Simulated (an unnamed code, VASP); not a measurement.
One calculation of SrB6, two programs

```
CELL_PARAMETERS angstrom
3.67412 0.00000 0.00000
1.83706 -4.25248 0.00000
0.00000 0.00000 -9.81377
ATOMIC_POSITIONS crystal
Sr 0.27449 0.45102 0.75000
Sr 0.72551 0.54898 0.25000
B 0.24696 0.50608 0.46261
B 0.75304 0.49392 0.96261
B 0.75304 0.49392 0.53739
B 0.24696 0.50608 0.03739
B 0.55896 0.88208 0.64682
B 0.44104 0.11792 0.14682
B 0.44104 0.11792 0.35318
B 0.55896 0.88208 0.85318
B 0.02354 0.95292 0.40181
B 0.97646 0.04708 0.90181
B 0.97646 0.04708 0.59819
B 0.02354 0.95292 0.09819
```

Alike in both runs: task single point; functional PBE; k mesh 8 × 8 × 3; no spin polarisation.

```csv
,VASP,unnamed code
version,VASP 6.6.1,unnamed code
potentials or method,"VASP PAW PBE potentials, release 64 (Sr_sv, B)",PAW plane waves
plane-wave cutoff (eV),500,420
occupations,"fermi-dirac, width 0.1 eV",fermi-dirac
valence electrons in the cell,56,56
```

|  | VASP | unnamed code | unnamed code less VASP |
| --- | --- | --- | --- |
| pressure (GPa) | -13.6 | -13.9 | -0.32 |
| traceless stress, the component that is largest in VASP (GPa) | -23.10 | -23.05 | +0.054 |
| rms of the force components (eV/Å) | 0.487 | 0.486 | -0.0009 |

Atom by atom the forces differ by 0.005 eV/Å (rms over components).
